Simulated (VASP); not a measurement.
# Na (P2_1/m) in VASP: single point with LDA

Aim: the single point of Na with LDA.

Everything below comes from runs of VASP 6.6.1. Logs are shortened: lines on timing, memory, paths and dates and some standing lists are left out, and cuts for length are marked.

## Step 1: The cell of the first run

Symmetry: P2_1/m, No. 11, monoclinic system. The conventional cell has a = 3.621 Å, b = 3.621 Å, c = 5.084 Å, α = 90.00°, β = 90.00°, γ = 90.00°. Within 3.7 Å of Na (site symmetry m) lie 8 Na at 2.72 to 3.69 Å.

## Step 2: Single point, LDA (atoms displaced along several vibrational modes)

Contents of INCAR:

```
PREC = Accurate
ENCUT = 520
EDIFF = 1E-6
ISMEAR = 0
SIGMA = 0.15
LREAL = F
LASPH = T
NELM = 80
ALGO = Fast
ISIF = 2
LWAVE = F
LCHARG = F
NBANDS = 14
```

Contents of KPOINTS:

```
regular mesh
0
Gamma
  12 12 10
```

Contents of POSCAR:

```
Na
1.0
    0.0000000000     -3.6205084948      0.0000000000
   -3.6205084948      0.0000000000      0.0000000000
    0.0000000000      0.0000000000     -5.0841636952
Na
2
Direct
    0.5000000000      0.6637891475      0.5597935114
    0.0000000000     -0.1637891475     -0.0597935114
```

Potentials or basis: VASP PAW LDA potentials, release 64 (Na_pv).

Started as:

```
> cat potpaw_LDA.64/Na_pv/POTCAR > POTCAR
> mpirun -np 1 vasp_std > vasp.out
```

OUTCAR:

```text
PREC = Accurate
   ENCUT = 520
   EDIFF = 1E-6
   ISMEAR = 0
   LREAL = F
   LASPH = T
   NELM = 80
   ISIF = 2

 ion  position               nearest neighbor table
   1  0.500  0.664  0.560-   2 2.72   2 2.72
   2  0.000  0.836  0.940-   1 2.72   1 2.72

  LATTYP: Found a simple tetragonal cell.
 ALAT       =     3.6205084948
 C/A-ratio  =     1.4042678542

  Lattice vectors:

 A1 = (   0.0000000000,  -3.6205084948,   0.0000000000)
 A2 = (  -3.6205084948,   0.0000000000,   0.0000000000)
 A3 = (   0.0000000000,   0.0000000000,  -5.0841636952)

Analysis of symmetry for initial positions (statically):
=====================================================================
 Subroutine PRICEL returns:
 Original cell was already a primitive cell.

 Routine SETGRP: Setting up the symmetry group for a
 simple tetragonal supercell.

 Subroutine GETGRP returns: Found  4 space group operations
 (whereof  2 operations were pure point group operations)
 out of a pool of 16 trial point group operations.

The static configuration has the point symmetry C_1h.
 The point group associated with its full space group is C_2h.

Analysis of symmetry for dynamics (positions and initial velocities):
=====================================================================
 Subroutine PRICEL returns:
 Original cell was already a primitive cell.

 Routine SETGRP: Setting up the symmetry group for a
 simple tetragonal supercell.

 Subroutine GETGRP returns: Found  4 space group operations
 (whereof  2 operations were pure point group operations)
 out of a pool of 16 trial point group operations.

The dynamic configuration has the point symmetry C_1h.
 The point group associated with its full space group is C_2h.

 Subroutine INISYM returns: Found  4 space group operations
 (whereof  2 operations are pure point group operations),
 and found     1 'primitive' translations

----------------------------------------------------------------------------------------

                                     Primitive cell

  volume of cell :      66.6436

  direct lattice vectors                    reciprocal lattice vectors
     0.000000000 -3.620508495  0.000000000     0.000000000 -0.276204296  0.000000000
    -3.620508495  0.000000000  0.000000000    -0.276204296  0.000000000  0.000000000
     0.000000000  0.000000000 -5.084163695     0.000000000  0.000000000 -0.196689182

  length of vectors
     3.620508495  3.620508495  5.084163695     0.276204296  0.276204296  0.196689182
[... 91 lines left out ...]
   PSTRESS=    0.0 pullay stress
   NELECT =      14.0000    total number of electrons
   NUPDOWN=      -1.0000    fix difference up-down
   EMIN   =  10.00;   EMAX   =-10.00  energy-range for DOS
   EFERMI =   0.00;   METHOD = LEGACY
   ISMEAR =     0;   SIGMA  =   0.15  broadening in eV -4-tet -1-fermi 0-gaus
   EFERMI_NEDOS =   21; number of points for ismear=-14 and -15
   IALGO  =     68    algorithm
   IMIX   =      4    mixing-type and parameters
     AMIX     =   0.40;   BMIX     =  1.00
     AMIX_MAG =   1.60;   BMIX_MAG =  1.00
  volume/ion in A,a.u.               =      33.32       224.87
  Fermi-wavevector in a.u.,A,eV,Ry     =   0.973191  1.839064 12.886080  0.947100
  Thomas-Fermi vector in A             =   2.103550
   LORBIT       =      0    0 simple, 1 ext, 2 COOP (PROOUT), +10 PAW based schemes
   GGA     = CA    functional components
   LHFCALC =     F    Hartree Fock is set to
   AEXX    =    0.0000 exact exchange contribution
   IVDW    =     0    specifies the selected vdW correction
   LEPSILON=     F    determine dielectric tensor
   LRPA    =     F    only Hartree local field effects (RPA)
 non-spin polarized calculation
 RMM-DIIS sequential band-by-band and
 Gauss-broadening in eV      SIGMA  =   0.15
  energy-cutoff  :      520.00
  volume of cell :       66.64
 maximum number of plane-waves:      1844
   NGX = 13   NGY = 13   NGZ = 19

 number of electron      14.0000011 magnetization

 Free energy of the ion-electron system (eV)
  ---------------------------------------------------
  ext. energy  EPLUGINS =         0.00000000
  ---------------------------------------------------
  free energy    TOTEN  =        -2.43004229 eV

  energy without entropy =       -2.42115862  energy(sigma->0) =       -2.42560045

 E-fermi :   0.5021     XC(G=0):  -6.9860

 val. band max:        0.4997258490   @ k =  -0.2500   0.5000   0.0000
 cond. band min:       0.5263993337   @ k =   0.3333   0.0833   0.4000
 fundamental gap:      0.0266734847
 Fermi energy:         0.5020584855

 k-point     1 :       0.0000    0.0000    0.0000
  band No.  band energies     occupation
      1     -24.8063      2.00000
      2     -24.7546      2.00000
      3     -24.6621      2.00000
      4     -24.6270      2.00000
      5     -24.6246      2.00000
      6     -24.6229      2.00000
      7      -3.0332      2.00000
      8       2.5491      0.00000
      9       2.9020      0.00000
     10       7.2988      0.00000
     11       7.8204      0.00000
     12       7.9649      0.00000
     13       8.8693      0.00000
     14      12.1386      0.00000
[... 377 lines left out ...]
      1     -24.8049      2.00000
      2     -24.7549      2.00000
      3     -24.6925      2.00000
      4     -24.6447      2.00000
      5     -24.6245      2.00000
      6     -24.6220      2.00000
      7      -0.1521      2.00000
      8       0.0211      1.99999
      9       5.0394      0.00000
     10       5.3784      0.00000
     11       5.6033      0.00000
     12       5.7925      0.00000
     13       8.9696      0.00000
     14       9.6039      0.00000

 [... further k-points ...]

------------------------ aborting loop because EDIFF is reached ----------------------------------------

  FORCE on cell =-STRESS in cart. coord.  units (eV):
  Direction    XX          YY          ZZ          XY          YZ          ZX
  --------------------------------------------------------------------------------------
  -------------------------------------------------------------------------------------
  Total       -0.4587831      1.2755752      1.2830257      0.0000000      0.0000000      0.4915614
  in kB      -11.0295881     30.6660609     30.8451763      0.0000000      0.0000000     11.8176099
  external PRESSURE =      16.8272163 kB  Pullay stress =       0.0000000 kB

 VOLUME and BASIS-vectors are now :
 -----------------------------------------------------------------------------
  energy-cutoff  :      520.00
  volume of cell :       66.64
      direct lattice vectors                 reciprocal lattice vectors
     0.000000000 -3.620508495  0.000000000     0.000000000 -0.276204296  0.000000000
    -3.620508495  0.000000000  0.000000000    -0.276204296  0.000000000  0.000000000
     0.000000000  0.000000000 -5.084163695     0.000000000  0.000000000 -0.196689182

 POSITION                                       TOTAL-FORCE (eV/Angst)
 -----------------------------------------------------------------------------------
     -2.40325     -1.81025     -2.84608         0.353319      0.000000      0.916043
     -3.02751      0.00000     -4.78016        -0.353319      0.000000     -0.916043
 -----------------------------------------------------------------------------------
    total drift:                               -0.000000     -0.000000     -0.000000

  FREE ENERGIE OF THE ION-ELECTRON SYSTEM (eV)
  ---------------------------------------------------
  free  energy   TOTEN  =        -2.4300422859 eV

  energy  without entropy=       -2.4211586195  energy(sigma->0) =       -2.42560045
```

OSZICAR:

```text
N       E                     dE             d eps       ncg     rms          rms(c)
DAV:   1     0.985367715655E+02    0.98537E+02   -0.74660E+03 12152   0.107E+03
DAV:   2     0.120630455671E+01   -0.97330E+02   -0.96222E+02 12524   0.279E+02
DAV:   3    -0.239925202566E+01   -0.36056E+01   -0.36023E+01 15344   0.611E+01
DAV:   4    -0.244740478330E+01   -0.48153E-01   -0.48151E-01 13442   0.755E+00
DAV:   5    -0.244845165822E+01   -0.10469E-02   -0.10469E-02 15650   0.112E+00    0.437E-01
RMM:   6    -0.243598360670E+01    0.12468E-01   -0.28195E-03 14184   0.501E-01    0.262E-01
RMM:   7    -0.243003241630E+01    0.59512E-02   -0.75677E-03 15283   0.650E-01    0.567E-02
RMM:   8    -0.243001768184E+01    0.14734E-04   -0.99166E-04 16165   0.399E-01    0.252E-02
RMM:   9    -0.243003821913E+01   -0.20537E-04   -0.39134E-04 16948   0.191E-01    0.125E-02
RMM:  10    -0.243004363396E+01   -0.54148E-05   -0.11158E-04 17935   0.104E-01    0.906E-03
RMM:  11    -0.243004304733E+01    0.58663E-06   -0.10826E-05 16140   0.373E-02    0.449E-03
RMM:  12    -0.243004228595E+01    0.76138E-06   -0.67579E-06 14922   0.333E-02
   1 F= -.24300423E+01 E0= -.24256005E+01  d E =-.888367E-02
```

stdout:

```text
POSCAR found type information on POSCAR Na
 POSCAR found :  1 types and       2 ions
 scaLAPACK will be used
 LDA part: xc-table for (Slater(with rela. corr.)+CA(PZ))
 , standard interpolation
 POSCAR, INCAR and KPOINTS ok, starting setup
 FFT: planning ... GRIDC
 FFT: planning ... GRID_SOFT
 FFT: planning ... GRID
 WAVECAR not read
 entering main loop
```

Wall time 2 min (1 thread of Intel Xeon 6975P-C (Granite Rapids), shared host); peak memory 0.38 GiB.

What came out:

* Free energy: -2.4300 eV
* Pressure: 1.7 GPa
* Largest force: 0.982 eV/Å
* Band gap on the k mesh: zero (bands 7 and 8 overlap by 4.50 eV)

Forces in eV/Å, atoms in the order of the input:
```
Na   0.353  0.000  0.916
Na  -0.353  0.000 -0.916
```

Levels at points of the mesh, in eV from the Fermi level:
```tsv
k point	band 4	band 5	band 6	band 7	band 8	band 9	band 10	band 11
(0.00, 0.00, 0.00)	-25.13	-25.13	-25.12	-3.54	2.05	2.40	6.80	7.32
(0.50, 0.00, 0.00)	-25.15	-25.12	-25.12	-0.65	-0.65	4.58	4.58	5.34
(0.00, 0.50, 0.00)	-25.15	-25.13	-25.13	-0.74	-0.55	4.47	4.80	5.10
(0.50, 0.50, 0.00)	-25.17	-25.12	-25.12	1.93	1.93	2.26	2.26	6.77
(0.00, 0.00, 0.50)	-25.14	-25.13	-25.13	-2.36	-1.68	7.37	7.83	8.00
(0.50, 0.00, 0.50)	-25.14	-25.12	-25.12	0.41	0.41	1.23	1.23	10.11
(0.00, 0.50, 0.50)	-25.14	-25.14	-25.13	0.42	0.51	0.99	1.28	9.46
(0.50, 0.50, 0.50)	-25.17	-25.12	-25.12	2.82	2.82	3.08	3.08	3.86
```

Caveat: the cell differs from its parent crystal (atoms displaced along several vibrational modes).

The gap in the log of VASP goes by the Fermi energy; the results here count the filled bands.